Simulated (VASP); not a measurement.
# NaB4 in VASP: a series of runs

The runs below take NaB4 through single point, relaxation of cell and atoms, with PBE.

All numbers are computed with VASP 6.6.1; they aren't measurements. Logs are shortened: lines on timing, memory, paths and dates and some standing lists are left out, and cuts for length are marked.

### 1 The cell of the first run

The typed cell holds 5 atoms: a = 5.143 Å, b = 4.316 Å, c = 3.240 Å, α = 90.06°, β = 128.15°, γ = 114.27°.

The cell was generated, and may not be a known phase.

### 2 Single point, PBE

Contents of INCAR:

```
SYSTEM = NaB4
  PREC = Accurate
  ENCUT = 500
  EDIFF = 1E-6
  ISMEAR = 0
  SIGMA = 0.2
  LREAL = .False.
  LASPH = .True.
  NELM = 120
  ALGO = Normal
  ISIF = 2
  LWAVE = .False.
  LCHARG = .True.
  GGA = PE
  LELF = .True.
  LVHAR = .True.
  NBANDS = 18
  GGA_COMPAT = .False.
```

Contents of KPOINTS:

```
Automatic mesh
0
Gamma
  5 4 5
  0 0 0
```

Contents of POSCAR:

```
NaB4
1.0
    5.0762194898     -0.8114107424      0.1706096074
   -1.1213168863      4.1514285975     -0.3729784067
   -2.1675616376     -0.3753561036      2.3781589155
Na B
1 4
Direct
    0.0000000000      0.0000000000      0.5000000000
    0.5000000000      0.5000000000      0.5000000000
    0.0000000000      0.5000000000      0.0000000000
    0.5000000000      0.0000000000      0.5000000000
    0.0000000000      0.5000000000      0.5000000000
```

Potentials or basis: VASP PAW PBE potentials, release 64 (Na_pv, B).

The run is started by

```
$ cat potpaw_PBE.64/Na_pv/POTCAR potpaw_PBE.64/B/POTCAR > POTCAR
$ mpirun -np 1 vasp_std > vasp.out
```

OUTCAR:

```text
SYSTEM = NaB4
   PREC = Accurate
   ENCUT = 500
   EDIFF = 1E-6
   ISMEAR = 0
   LREAL = .False.
   LASPH = .True.
   NELM = 120
   ISIF = 2
   GGA = PE

 ion  position               nearest neighbor table
   1  0.000  0.000  0.500-   5 2.16   5 2.16
   2  0.500  0.500  0.500-   3 2.02   3 2.02   4 2.16   4 2.16
   3  0.000  0.500  0.000-   5 1.62   5 1.62   2 2.02   2 2.02   4 2.04   4 2.04
   4  0.500  0.000  0.500-   3 2.04   3 2.04   2 2.16   2 2.16
   5  0.000  0.500  0.500-   3 1.62   3 1.62   1 2.16   1 2.16

  LATTYP: Found a triclinic cell.
 ALAT       =     4.0453587024
 B/A-ratio  =     1.0669866688
 C/A-ratio  =     0.8008131477
 COS(alpha) =     0.0010543079
 COS(beta)  =     0.0154244755
 COS(gamma) =     0.5233868281

  Lattice vectors:

 A1 = (  -2.9086578522,   1.1867668460,  -2.5487685229)
 A2 = (  -1.1213168863,   4.1514285975,  -0.3729784067)
 A3 = (   2.1675616376,   0.3753561036,  -2.3781589155)

Analysis of symmetry for initial positions (statically):
=====================================================================
 Subroutine PRICEL returns:
 Original cell was already a primitive cell.

 Routine SETGRP: Setting up the symmetry group for a
 triclinic supercell.

 Subroutine GETGRP returns: Found  2 space group operations
 (whereof  2 operations were pure point group operations)
 out of a pool of  2 trial point group operations.

The static configuration has the point symmetry S_2 .

Analysis of symmetry for dynamics (positions and initial velocities):
=====================================================================
 Subroutine PRICEL returns:
 Original cell was already a primitive cell.

 Routine SETGRP: Setting up the symmetry group for a
 triclinic supercell.

 Subroutine GETGRP returns: Found  2 space group operations
 (whereof  2 operations were pure point group operations)
 out of a pool of  2 trial point group operations.

The dynamic configuration has the point symmetry S_2 .

 Subroutine INISYM returns: Found  2 space group operations
 (whereof  2 operations are pure point group operations),
 and found     1 'primitive' translations

----------------------------------------------------------------------------------------

                                     Primitive cell

  volume of cell :      48.1929

  direct lattice vectors                    reciprocal lattice vectors
     5.076219490 -0.811410742  0.170609607     0.201954195  0.072108627  0.195451438
    -1.121316886  4.151428597 -0.372978407     0.038711606  0.258168006  0.076031390
[... 96 lines left out ...]
   NFREE  =      0    steps in history (QN), initial steepest desc. (CG)
   ISIF   =      2    stress and relaxation
   ISYM   =      2    0-nonsym 1-usesym 2-fastsym
   POTIM  = 0.5000    time-step for ionic-motion
   TEBEG  =    0.0;   TEEND  =   0.0 temperature during run
   PSTRESS=    0.0 pullay stress
   NELECT =      19.0000    total number of electrons
   NUPDOWN=      -1.0000    fix difference up-down
   EMIN   =  10.00;   EMAX   =-10.00  energy-range for DOS
   EFERMI =   0.00;   METHOD = LEGACY
   ISMEAR =     0;   SIGMA  =   0.20  broadening in eV -4-tet -1-fermi 0-gaus
   EFERMI_NEDOS =   21; number of points for ismear=-14 and -15
   IALGO  =     38    algorithm
   IMIX   =      4    mixing-type and parameters
     AMIX     =   0.40;   BMIX     =  1.00
     AMIX_MAG =   1.60;   BMIX_MAG =  1.00
  volume/ion in A,a.u.               =       9.64        65.04
  Fermi-wavevector in a.u.,A,eV,Ry     =   1.200416  2.268457 19.605969  1.440998
  Thomas-Fermi vector in A             =   2.336252
   LORBIT       =      0    0 simple, 1 ext, 2 COOP (PROOUT), +10 PAW based schemes
   GGA     = PE    functional components
   LHFCALC =     F    Hartree Fock is set to
   AEXX    =    0.0000 exact exchange contribution
   IVDW    =     0    specifies the selected vdW correction
   LEPSILON=     F    determine dielectric tensor
   LRPA    =     F    only Hartree local field effects (RPA)
 non-spin polarized calculation
 Gauss-broadening in eV      SIGMA  =   0.20
  energy-cutoff  :      500.00
  volume of cell :       48.19
 maximum number of plane-waves:      1234
 NGX is ok and might be reduce to    40

 number of electron      19.0000003 magnetization

 Free energy of the ion-electron system (eV)
  ---------------------------------------------------
  ext. energy  EPLUGINS =         0.00000000
  ---------------------------------------------------
  free energy    TOTEN  =       -21.47753717 eV

  energy without entropy =      -21.44666554  energy(sigma->0) =      -21.46210135

 E-fermi :   4.7613     XC(G=0): -10.8010

 val. band max:        4.7530097935   @ k =  -0.4000   0.5000   0.2000
 cond. band min:       4.7731338548   @ k =   0.2000  -0.2500   0.2000
 fundamental gap:      0.0201240612
 Fermi energy:         4.7613363196

 k-point     1 :       0.0000    0.0000    0.0000
  band No.  band energies     occupation
      1     -18.6200      2.00000
      2     -18.4254      2.00000
      3     -18.3900      2.00000
      4      -8.4032      2.00000
      5      -1.6058      2.00000
      6      -0.3509      2.00000
[... 481 lines left out ...]
      5      -4.0492      2.00000
      6      -1.3646      2.00000
[... 10 lines left out ...]
     17      13.2004      0.00000
     18      16.0352      0.00000

 [... further k-points ...]

------------------------ aborting loop because EDIFF is reached ----------------------------------------

  FORCE on cell =-STRESS in cart. coord.  units (eV):
  Direction    XX          YY          ZZ          XY          YZ          ZX
  --------------------------------------------------------------------------------------
  -------------------------------------------------------------------------------------
  Total        0.0798847      0.1168012      0.0278914     -0.0552496     -0.0274537     -0.0170354
  in kB        2.6557747      3.8830673      0.9272512     -1.8367793     -0.9127001     -0.5663434
  external PRESSURE =       2.4886978 kB  Pullay stress =       0.0000000 kB

 VOLUME and BASIS-vectors are now :
 -----------------------------------------------------------------------------
  energy-cutoff  :      500.00
  volume of cell :       48.19
      direct lattice vectors                 reciprocal lattice vectors
     5.076219490 -0.811410742  0.170609607     0.201954195  0.072108627  0.195451438
    -1.121316886  4.151428597 -0.372978407     0.038711606  0.258168006  0.076031390
    -2.167561638 -0.375356104  2.378158915    -0.008416903  0.035316676  0.418395998

 POSITION                                       TOTAL-FORCE (eV/Angst)
 -----------------------------------------------------------------------------------
     -1.08378     -0.18768      1.18908        -0.000000     -0.000000      0.000000
      0.89367      1.48233      1.08790         0.000000     -0.000000     -0.000000
     -0.56066      2.07571     -0.18649         0.000000     -0.000000     -0.000000
      1.45433     -0.59338      1.27438         0.000000     -0.000000     -0.000000
     -1.64444      1.88804      1.00259         0.000000      0.000000     -0.000000
 -----------------------------------------------------------------------------------
    total drift:                                0.000000      0.000000     -0.000000

  FREE ENERGIE OF THE ION-ELECTRON SYSTEM (eV)
  ---------------------------------------------------
  free  energy   TOTEN  =       -21.4775371655 eV

  energy  without entropy=      -21.4466655404  energy(sigma->0) =      -21.46210135
```

stdout:

```text
POSCAR found type information on POSCAR NaB
 POSCAR found :  2 types and       5 ions
 scaLAPACK will be used
 LDA part: xc-table for (Slater+PW92), standard interpolation
 POSCAR, INCAR and KPOINTS ok, starting setup
 FFT: planning ... GRIDC
 FFT: planning ... GRID_SOFT
 FFT: planning ... GRID
 WAVECAR not read
 entering main loop
```

Wall time 60 s (1 thread of Intel Xeon 8259CL, shared host); peak memory 0.19 GiB.

What came out:

- Free energy: -21.4775 eV
- Pressure: 0.2 GPa
- Band gap on the k mesh: zero (an odd number of electrons rules out a gap without spin polarisation)

Stress tensor (GPa, compression positive):
```
 0.27 -0.18 -0.06
-0.18  0.39 -0.09
-0.06 -0.09  0.09
```

Caveat: the k points lie up to 0.39 Å⁻¹ apart, too coarse for converged energies and pressures of a metal; an odd number of electrons without spin polarisation forces a metal; a magnetic or distorted state may lie lower.

### 3 Single point, PBE

Contents of INCAR:

```
SYSTEM = NaB4
ALGO = Normal ; EDIFF = 1E-6
ENCUT = 500 ; GGA = PE
GGA_COMPAT = .False. ; ISIF = 2
ISMEAR = 0 ; LASPH = .True.
LCHARG = .False. ; LREAL = .False.
LWAVE = .False. ; NBANDS = 30
NELM = 120 ; PREC = Accurate
SIGMA = 0.2
```

Contents of KPOINTS:

```
k-points
0
Gamma
  3 4 4
  0 0 0
```

Contents of POSCAR:

```
NaB4
1.0
    6.9867398016      0.0000000000      0.0000000000
    0.0000000000      4.5287101622      1.8130947315
    0.0000000000     -4.5287101622      1.8130947315
Na B
2 8
Direct
    0.5000000000      0.6286907969      0.0723151702
    0.5000000000      0.0723151702      0.6286907969
    0.8792007396      0.8693718354      0.3679200796
    0.1207992604      0.3679200796      0.8693718354
    0.8792007396      0.3679200796      0.8693718354
    0.1207992604      0.8693718354      0.3679200796
    0.5000000000      1.1301157156      1.1301157156
    0.0000000000     -0.0297777160      0.7640287122
    0.0000000000      0.7640287122     -0.0297777160
    0.5000000000      0.5706933612      0.5706933612
```

Potentials or basis: VASP PAW PBE potentials, release 64 (Na_pv, B).

The run is started by

```
$ cat potpaw_PBE.64/Na_pv/POTCAR potpaw_PBE.64/B/POTCAR > POTCAR
$ mpirun -np 1 vasp_std > vasp.out
```

OUTCAR:

```text
SYSTEM = NaB4
   EDIFF = 1E-6
   ENCUT = 500
   GGA = PE
   ISIF = 2
   ISMEAR = 0
   LASPH = .True.
   LREAL = .False.
   NELM = 120
   PREC = Accurate

 ion  position               nearest neighbor table
   1  0.500  0.629  0.072-   2 1.88   2 1.88   7 2.25  10 2.25
   2  0.500  0.072  0.629-   1 1.88   1 1.88   7 2.25  10 2.25
   3  0.879  0.869  0.368-   6 1.69   5 1.81   5 1.81   9 1.82   8 1.82
   4  0.121  0.368  0.869-   5 1.69   6 1.81   6 1.81   8 1.82   9 1.82
   5  0.879  0.368  0.869-   4 1.69   3 1.81   3 1.81   8 1.82   9 1.82
   6  0.121  0.869  0.368-   3 1.69   4 1.81   4 1.81   9 1.82   8 1.82
   7  0.500  0.130  0.130-  10 1.60  10 2.03   1 2.25   2 2.25
   8  0.000  0.970  0.764-   4 1.82   5 1.82   3 1.82   6 1.82   9 1.87
[... 673 lines left out ...]
 VOLUME and BASIS-vectors are now :
 -----------------------------------------------------------------------------
  energy-cutoff  :      500.00
  volume of cell :      114.74
      direct lattice vectors                 reciprocal lattice vectors
     6.986739802  0.000000000  0.000000000     0.143128273  0.000000000  0.000000000
     0.000000000  4.528710162  1.813094731     0.000000000  0.110406712  0.275771581
     0.000000000 -4.528710162  1.813094731     0.000000000 -0.110406712  0.275771581

 POSITION                                       TOTAL-FORCE (eV/Angst)
 -----------------------------------------------------------------------------------
      3.49337      2.51966      1.27099         0.000000      0.049337      0.005093
      3.49337     -2.51966      1.27099         0.000000     -0.049337      0.005093
      6.14275      2.27093      2.24333        -0.005543     -0.032337      0.000418
      0.84399     -2.27093      2.24333         0.005543      0.032337      0.000418
      6.14275     -2.27093      2.24333        -0.005543      0.032337      0.000418
      0.84399      2.27093      2.24333         0.005543     -0.032337      0.000418
      3.49337      0.00000      0.47182         0.000000     -0.000000      0.010084
      0.00000      0.93379      3.14436         0.000000     -0.013486     -0.006531
      0.00000     -0.93379      3.14436         0.000000      0.013486     -0.006531
      3.49337      0.00000      2.06944         0.000000     -0.000000     -0.008878
 -----------------------------------------------------------------------------------
    total drift:                                0.000000      0.000000      0.000681

  FREE ENERGIE OF THE ION-ELECTRON SYSTEM (eV)
  ---------------------------------------------------
  free  energy   TOTEN  =       -44.8874179312 eV

  energy  without entropy=      -44.8223274515  energy(sigma->0) =      -44.85487269
```

stdout:

```text
POSCAR found type information on POSCAR NaB
 POSCAR found :  2 types and      10 ions
 scaLAPACK will be used
 LDA part: xc-table for (Slater+PW92), standard interpolation
 POSCAR, INCAR and KPOINTS ok, starting setup
 FFT: planning ... GRIDC
 FFT: planning ... GRID_SOFT
 FFT: planning ... GRID
 WAVECAR not read
 entering main loop
```

Run time: 1.7 min. Hardware: 1 thread of Intel Xeon 8259CL, shared host; peak memory 0.25 GiB.

Results:

```yaml
Free_energy: -44.8874 eV
Pressure: 0.3 GPa
Largest_force: 0.050 eV/Å
Band_gap_on_the_k_mesh: zero (bands 19 and 20 overlap by 0.52 eV)
```

Forces in eV/Å, atoms in the order of the input:
```
Na   0.000  0.049  0.005
Na   0.000 -0.049  0.005
B   -0.006 -0.032  0.000
B    0.006  0.032  0.000
B   -0.006  0.032  0.000
B    0.006 -0.032  0.000
B    0.000  0.000  0.010
B    0.000 -0.013 -0.007
B    0.000  0.013 -0.007
B    0.000  0.000 -0.009
```

Stress tensor (GPa, compression positive):
```
-0.09  0.00  0.00
 0.00  0.40  0.00
 0.00  0.00  0.66
```

Caveat: the k points lie up to 0.47 Å⁻¹ apart, too coarse for converged energies and pressures of a metal; atoms lie so close that the PAW spheres overlap strongly, which falsifies energies and pressures.

### 4 Relaxation of cell and atoms, PBE

This run uses another cell than the first one, of 12.67 Å³/atom.

Contents of INCAR:

```
SYSTEM = NaB4
PREC = Accurate ; ENCUT = 500
EDIFF = 1E-7 ; ISMEAR = 0
SIGMA = 0.2 ; LREAL = .False.
LASPH = .True. ; NELM = 120
ALGO = Normal ; ISIF = 3
LWAVE = .False. ; LCHARG = .False.
GGA = PE ; IBRION = 2
NSW = 36 ; EDIFFG = -0.08
GGA_COMPAT = .False. ; NELMIN = 4
```

Contents of KPOINTS:

```
regular mesh
0
Gamma
  4 4 5
  0 0 0
```

Contents of POSCAR:

```
NaB4
1.0
    2.9782498500     -3.2349115300      0.0000000000
    2.9782498500      3.2349115300      0.0000000000
    0.0000000000      0.0000000000      3.2875908700
Na B
1 4
Direct
    0.0000000000      0.0000000000      0.5000000000
    0.3192986300      0.6807013700      0.5000000000
    0.6807013700      0.3192986300      0.5000000000
    0.5000000000      0.5000000000      0.2876722700
    0.5000000000      0.5000000000      0.7123277300
```

The run is started by

```
$ cat potpaw_PBE.64/Na_pv/POTCAR potpaw_PBE.64/B/POTCAR > POTCAR
$ mpirun -np 1 vasp_std > vasp.out
```

It took 6.8 min on 1 thread of Intel Xeon 8259CL, shared host; peak memory 0.17 GiB.

It converged, with:

- Free energy: -22.7072 eV
- Relaxed volume: 11.70 Å³/atom
- Relaxed cell: a = 4.707 Å, b = 4.707 Å, c = 3.185 Å, α = 90.00°, β = 90.00°, γ = 123.97°
- Space group after relaxing (to 0.1 Å): Cmmm (No. 65)
- Pressure after relaxing: -0.1 GPa
- Largest force after relaxing: 0.026 eV/Å
- Band gap on the k mesh: zero (an odd number of electrons rules out a gap without spin polarisation)

Forces on the atoms (eV/Å):
```
Na   0.000  0.000  0.000
B    0.000 -0.023  0.000
B    0.000  0.023  0.000
B    0.000  0.000  0.026
B    0.000  0.000 -0.026
```

Stress tensor (GPa, compression positive):
```
 0.15  0.00  0.00
 0.00 -0.06  0.00
 0.00  0.00 -0.37
```

Final structure:
```
Na B
1.0
     2.21056   -4.15523    0.00000
     2.21056    4.15523    0.00000
     0.00000    0.00000    3.18466
Na B
1 4
Cartesian
  0.0000 0.0000 1.5923
  2.2106 1.5574 1.5923
  2.2106 -1.5574 1.5923
  2.2106 0.0000 0.7990
  2.2106 0.0000 2.3857
```

Levels at points of the mesh, in eV from the Fermi level:
| k point | band 5 | band 6 | band 7 | band 8 | band 9 | band 10 | band 11 | band 12 | band 13 |
| --- | --- | --- | --- | --- | --- | --- | --- | --- | --- |
| (0.00, 0.00, 0.00) | -7.55 | -5.19 | -4.36 | -3.48 | -1.62 | 0.38 | 0.90 | 2.04 | 4.40 |
| (0.50, 0.00, 0.00) | -8.47 | -5.26 | -4.85 | -3.96 | -0.83 | 0.95 | 1.40 | 3.79 | 5.32 |
| (0.50, 0.50, 0.00) | -9.24 | -4.83 | -4.56 | -2.01 | -0.31 | 0.76 | 1.54 | 2.01 | 4.14 |

Caveat: the k points lie up to 0.40 Å⁻¹ apart in the final cell, too coarse for converged energies and pressures of a metal; an odd number of electrons without spin polarisation forces a metal; a magnetic or distorted state may lie lower.

### 5 Overview

| task | cell | k mesh | gap on the mesh (eV) | pressure (GPa) | largest force (eV/Å) |
| --- | --- | --- | --- | --- | --- |
| single point | a = 5.143, b = 4.316, c = 3.240 Å, angles 90.1, 128.1, 114.3°, 5 atoms, atomic positions A | 5 × 4 × 5 | none | 0.2 | - |
| single point | a = 6.987, b = 4.878, c = 4.878 Å, angles 136.4, 90.0, 90.0°, 10 atoms, atomic positions B | 3 × 4 × 4 | none | 0.3 | 0.05 |
| relaxation of cell and atoms | relaxed from a = 4.397, b = 4.397, c = 3.288 Å, angles 90.0, 90.0, 94.7°, 5 atoms, atomic positions C | 4 × 4 × 5 | none | -0.1 | 0.03 |

Alike in all rows: level PBE; potentials or basis VASP PAW PBE potentials, release 64 (Na_pv, B); no spin polarisation; cutoff (eV) 500; smearing gaussian 0.2 eV.

Caveats: all runs use coarse meshes; an odd number of electrons without spin polarisation forces a metal (at least some runs); a magnetic or distorted state may lie lower (at least some runs); atoms lie so close that the PAW spheres overlap strongly, which falsifies energies and pressures (at least some runs).

Total energies depend on the potentials used, so only differences within one code and one set of settings carry meaning.

The gap in the log of VASP goes by the Fermi energy; the results here count the filled bands.